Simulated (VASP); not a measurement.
# ZnSe in VASP: further runs

The runs below take ZnSe through single point, with PBE+D3(BJ).

Program: VASP 6.6.1. These are calculated values, not measurements. Logs are shortened: lines on timing, memory, paths and dates and some standing lists are left out, and cuts for length are marked.

## Step 1: The cell of the first run

The cell holds a slab with vacuum, 2 atoms: a = 4.107 Å, b = 4.107 Å, c = 20.484 Å, α = 90.00°, β = 90.00°, γ = 120.00°.

## Step 2: Single point, PBE+D3(BJ)

Contents of INCAR:

```
  PREC = Accurate
  ENCUT = 400
  EDIFF = 1E-6
  ISMEAR = 0
  SIGMA = 0.05
  LREAL = False
  LASPH = True
  NELM = 120
  ALGO = Normal
  ISIF = 2
  LWAVE = False
  LCHARG = True
  LDIPOL = True
  IDIPOL = 3
  DIPOL = 0.5 0.5 0.500
  GGA = PE
  IVDW = 12
  LELF = True
  LVHAR = True
  LVACPOTAV = True
  NBANDS = 16
  GGA_COMPAT = False
  NELMDL = -8
```

Contents of KPOINTS:

```
Automatic mesh
0
Gamma
  9 9 1
```

Contents of POSCAR:

```
ZnSe
1.0
    4.1068761900      0.0000000000      0.0000000000
   -2.0534380900      3.5566591100      0.0000000000
    0.0000000000      0.0000000000     20.4839998432
Zn Se
1 1
Direct
    0.3333333300      0.6666666700      0.5118140951
    0.6666666700      0.3333333300      0.4881859049
```

Potentials or basis: VASP PAW PBE potentials, release 64 (Zn, Se).

Launch:

```bash
$ cat potpaw_PBE.64/Zn/POTCAR potpaw_PBE.64/Se/POTCAR > POTCAR
$ mpirun -np 1 vasp_std > vasp.out
```

OUTCAR:

```text
PREC = Accurate
   ENCUT = 400
   EDIFF = 1E-6
   ISMEAR = 0
   LREAL = False
   LASPH = True
   NELM = 120
   ISIF = 2
   GGA = PE
   IVDW = 12
   NELMDL = -8
 IVDW          = 12

 ion  position               nearest neighbor table
   1  0.333  0.667  0.512-   2 2.42   2 2.42   2 2.42
   2  0.667  0.333  0.488-   1 2.42   1 2.42   1 2.42

  LATTYP: Found a hexagonal cell.
 ALAT       =     4.1068761900
 C/A-ratio  =     4.9877324992

  Lattice vectors:

 A1 = (   4.1068761900,   0.0000000000,   0.0000000000)
 A2 = (  -2.0534380900,   3.5566591100,   0.0000000000)
 A3 = (   0.0000000000,   0.0000000000,  20.4839998432)

Analysis of symmetry for initial positions (statically):
=====================================================================
 Subroutine PRICEL returns:
 Original cell was already a primitive cell.

 Routine SETGRP: Setting up the symmetry group for a
 hexagonal supercell.

 Subroutine GETGRP returns: Found  6 space group operations
 (whereof  6 operations were pure point group operations)
 out of a pool of 24 trial point group operations.

The static configuration has the point symmetry C_3v.

Analysis of symmetry for dynamics (positions and initial velocities):
=====================================================================
 Subroutine PRICEL returns:
 Original cell was already a primitive cell.

 Routine SETGRP: Setting up the symmetry group for a
 hexagonal supercell.

 Subroutine GETGRP returns: Found  6 space group operations
 (whereof  6 operations were pure point group operations)
 out of a pool of 24 trial point group operations.

The dynamic configuration has the point symmetry C_3v.

 Subroutine INISYM returns: Found  6 space group operations
 (whereof  6 operations are pure point group operations),
 and found     1 'primitive' translations

----------------------------------------------------------------------------------------

                                     Primitive cell

  volume of cell :     299.2048

  direct lattice vectors                    reciprocal lattice vectors
     4.106876190  0.000000000  0.000000000     0.243494070  0.140581367  0.000000000
    -2.053438090  3.556659110  0.000000000     0.000000000  0.281162734  0.000000000
     0.000000000  0.000000000 20.483999843     0.000000000  0.000000000  0.048818590

  length of vectors
     4.106876190  4.106876187 20.483999843     0.281162734  0.281162734  0.048818590

  position of ions in fractional coordinates (direct lattice)
     0.333333330  0.666666670  0.511814095
     0.666666670  0.333333330  0.488185905

  ion indices of the primitive-cell ions
   primitive index   ion index
                 1           1
                 2           2

----------------------------------------------------------------------------------------

 KPOINTS: Automatic mesh

Automatic generation of k-mesh.
 Grid dimensions read from file:
 generate k-points for:    9    9    1

 Generating k-lattice:

  Cartesian coordinates                     Fractional coordinates (reciprocal lattice)
     0.027054897  0.015620152  0.000000000     0.111111111  0.000000000  0.000000000
     0.000000000  0.031240304  0.000000000     0.000000000  0.111111111  0.000000000
     0.000000000  0.000000000  0.048818590     0.000000000  0.000000000  1.000000000

  Length of vectors
     0.031240304  0.031240304  0.048818590

  Shift w.r.t. Gamma in fractional coordinates (k-lattice)
     0.000000000  0.000000000  0.000000000

 Subroutine IBZKPT returns following result:
 ===========================================

 Found     12 irreducible k-points:

 Following reciprocal coordinates:
            Coordinates               Weight
  0.000000  0.000000  0.000000      1.000000
  0.111111  0.000000  0.000000      6.000000
  0.222222  0.000000  0.000000      6.000000
  0.333333  0.000000  0.000000      6.000000
  0.444444  0.000000  0.000000      6.000000
  0.111111  0.111111  0.000000      6.000000
  0.222222  0.111111  0.000000     12.000000
  0.333333  0.111111  0.000000     12.000000
  0.444444  0.111111  0.000000      6.000000
  0.222222  0.222222  0.000000      6.000000
  0.333333  0.222222  0.000000     12.000000
  0.333333  0.333333  0.000000      2.000000
   k-points           NKPTS =     12   k-points in BZ     NKDIM =     12   number of bands    NBANDS=     16
   number of dos      NEDOS =    301   number of ions     NIONS =      2
   total plane-waves  NPLWV = 109760
   dimension x,y,z NGX =    28 NGY =   28 NGZ =  140
   dimension x,y,z NGXF=    56 NGYF=   56 NGZF=  280
   ions per type =               1   1
   NGX,Y,Z   is equivalent  to a cutoff of  11.33, 11.33, 11.36 a.u.
   NGXF,Y,Z  is equivalent  to a cutoff of  22.67, 22.67, 22.72 a.u.
 SYSTEM =  unknown system
   PREC   = accura    normal or accurate (medium, high low for compatibility)
   ISTART =      0    job   : 0-new  1-cont  2-samecut
   ICHARG =      2    charge: 1-file 2-atom 10-const
   ISPIN  =      1    spin polarized calculation?
   LNONCOLLINEAR =      F non collinear calculations
   LSORBIT =      F    spin-orbit coupling
   LASPH  =      T    aspherical Exc in radial PAW
   ENCUT  =  400.0 eV  29.40 Ry    5.42 a.u.   6.70  6.70 33.40*2*pi/ulx,y,z
   NELM   =    120;   NELMIN=  2; NELMDL= -8     # of ELM steps
   EDIFF  = 0.1E-05   stopping-criterion for ELM
   LREAL  =      F    real-space projection
   EDIFFG = 0.1E-04   stopping-criterion for IOM
   NSW    =      0    number of steps for IOM
   IBRION =     -1    ionic relax: 0-MD 1-quasi-New 2-CG
   NFREE  =      0    steps in history (QN), initial steepest desc. (CG)
   ISIF   =      2    stress and relaxation
   ISYM   =      2    0-nonsym 1-usesym 2-fastsym
   POTIM  = 0.5000    time-step for ionic-motion
   TEBEG  =    0.0;   TEEND  =   0.0 temperature during run
   PSTRESS=    0.0 pullay stress
   NELECT =      18.0000    total number of electrons
   NUPDOWN=      -1.0000    fix difference up-down
   EMIN   =  10.00;   EMAX   =-10.00  energy-range for DOS
   EFERMI =   0.00;   METHOD = LEGACY
   ISMEAR =     0;   SIGMA  =   0.05  broadening in eV -4-tet -1-fermi 0-gaus
   EFERMI_NEDOS =   21; number of points for ismear=-14 and -15
   IALGO  =     38    algorithm
   IMIX   =      4    mixing-type and parameters
     AMIX     =   0.40;   BMIX     =  1.00
     AMIX_MAG =   1.60;   BMIX_MAG =  1.00
  volume/ion in A,a.u.               =     149.60      1009.57
  Fermi-wavevector in a.u.,A,eV,Ry     =   0.641470  1.212202  5.598571  0.411483
  Thomas-Fermi vector in A             =   1.707819
   LORBIT       =      0    0 simple, 1 ext, 2 COOP (PROOUT), +10 PAW based schemes
   GGA     = PE    functional components
   LHFCALC =     F    Hartree Fock is set to
   AEXX    =    0.0000 exact exchange contribution
   IVDW    =    12    specifies the selected vdW correction
   LEPSILON=     F    determine dielectric tensor
   LRPA    =     F    only Hartree local field effects (RPA)
 non-spin polarized calculation
 Gauss-broadening in eV      SIGMA  =   0.05
  energy-cutoff  :      400.00
  volume of cell :      299.20
 maximum number of plane-waves:      5467
 NGX is ok and might be reduce to    28
   NGX = 13   NGY = 13   NGZ = 67

 dipolmoment           0.000000      0.000000      0.000002 electrons x Angstroem

 number of electron      17.9999998 magnetization

 dipolmoment           0.000000      0.000000     -0.080276 electrons x Angstroem

 Free energy of the ion-electron system (eV)
  ---------------------------------------------------
  ext. energy  EPLUGINS =         0.00000000
  ---------------------------------------------------
  free energy    TOTEN  =        -5.51388456 eV

  energy without entropy =       -5.51388456  energy(sigma->0) =       -5.51388456

 E-fermi :  -4.4322     XC(G=0):  -2.0208

 val. band max:       -4.7030774938   @ k =   0.0000   0.0000   0.0000
 cond. band min:      -2.8911622907   @ k =   0.0000   0.0000   0.0000
 fundamental gap:      1.8119152031
 Fermi energy:        -4.4322343511

 k-point     1 :       0.0000    0.0000    0.0000
  band No.  band energies     occupation
      1     -16.7494      2.00000
      2     -10.8866      2.00000
      3     -10.8866      2.00000
      4     -10.5587      2.00000
      5     -10.5587      2.00000
      6     -10.5500      2.00000
[... 8 lines left out ...]
     15       1.9180      0.00000
     16       1.9180      0.00000

 k-point     2 :       0.1111    0.0000    0.0000
  band No.  band energies     occupation
      1     -16.6936      2.00000
      2     -10.8840      2.00000
      3     -10.8665      2.00000
      4     -10.5749      2.00000
      5     -10.5586      2.00000
      6     -10.5328      2.00000
[... 8 lines left out ...]
     15       1.9581      0.00000
     16       2.3016      0.00000

 k-point     3 :       0.2222    0.0000    0.0000
  band No.  band energies     occupation
      1     -16.5460      2.00000
      2     -10.8648      2.00000
      3     -10.8149      2.00000
      4     -10.5967      2.00000
      5     -10.5572      2.00000
      6     -10.5042      2.00000
[... 8 lines left out ...]
     15       2.3086      0.00000
     16       3.1034      0.00000

 k-point     4 :       0.3333    0.0000    0.0000
  band No.  band energies     occupation
      1     -16.3652      2.00000
      2     -10.8146      2.00000
      3     -10.7563      2.00000
      4     -10.6116      2.00000
      5     -10.5512      2.00000
      6     -10.4603      2.00000
[... 8 lines left out ...]
     15       3.3537      0.00000
     16       3.6562      0.00000
[... 96 lines left out ...]
 k-point    10 :       0.2222    0.2222    0.0000
  band No.  band energies     occupation
      1     -16.2831      2.00000
      2     -10.7918      2.00000
      3     -10.7217      2.00000
      4     -10.6180      2.00000
      5     -10.5541      2.00000
      6     -10.4155      2.00000
[... 8 lines left out ...]
     15       2.9639      0.00000
     16       3.3890      0.00000

 k-point    11 :       0.3333    0.2222    0.0000
  band No.  band energies     occupation
      1     -16.1850      2.00000
      2     -10.7449      2.00000
      3     -10.7007      2.00000
      4     -10.6182      2.00000
      5     -10.5573      2.00000
      6     -10.3298      2.00000
[... 8 lines left out ...]
     15       3.7681      0.00000
     16       4.1089      0.00000

 k-point    12 :       0.3333    0.3333    0.0000
  band No.  band energies     occupation
      1     -16.1511      2.00000
      2     -10.7222      2.00000
      3     -10.6968      2.00000
      4     -10.6207      2.00000
      5     -10.5650      2.00000
      6     -10.2834      2.00000
[... 8 lines left out ...]
     15       4.1676      0.00000
     16       4.4585      0.00000

------------------------ aborting loop because EDIFF is reached ----------------------------------------

 Edisp (eV)   -0.26428

 E8    (eV) :    -0.1182

  FORCE on cell =-STRESS in cart. coord.  units (eV):
  Direction    XX          YY          ZZ          XY          YZ          ZX
  --------------------------------------------------------------------------------------
  -------------------------------------------------------------------------------------
  Total      -1.16855    -1.16855    -0.20785    -0.00000     0.00000     0.00000
  in kB      -6.25733    -6.25733    -1.11302    -0.00000     0.00000     0.00000
  external pressure =       -4.54 kB  Pullay stress =        0.00 kB

 VOLUME and BASIS-vectors are now :
 -----------------------------------------------------------------------------
  energy-cutoff  :      400.00
  volume of cell :      299.20
      direct lattice vectors                 reciprocal lattice vectors
     4.106876190  0.000000000  0.000000000     0.243494070  0.140581367  0.000000000
    -2.053438090  3.556659110  0.000000000     0.000000000  0.281162734  0.000000000
     0.000000000  0.000000000 20.483999843     0.000000000  0.000000000  0.048818590

 POSITION                                       TOTAL-FORCE (eV/Angst)
 -----------------------------------------------------------------------------------
     -0.00000      2.37111     10.48400        -0.000000      0.000000     -0.296594
      2.05344      1.18555     10.00000         0.000000     -0.000000      0.296594
 -----------------------------------------------------------------------------------
    total drift:                               -0.000008      0.000004     -0.000665

  FREE ENERGIE OF THE ION-ELECTRON SYSTEM (eV)
  ---------------------------------------------------
  free  energy   TOTEN  =        -5.7781656508 eV

  energy  without entropy=       -5.7781656508  energy(sigma->0) =       -5.77816565

 vacuum level on the upper side and lower side of the slab         0.552         1.547
```

Wall time 64 s (1 thread of Intel Xeon 8481C, shared host); peak memory 0.34 GiB.

Results:

```
Free energy                : -5.7782 eV
Largest force              : 0.297 eV/Å
Band gap on the k mesh     : 1.81 eV
Dispersion energy per atom : -0.132 eV
```

Forces on the atoms (eV/Å):
```
Zn   0.000  0.000 -0.297
Se   0.000  0.000  0.297
```

(Continued in part 2 of 2.)
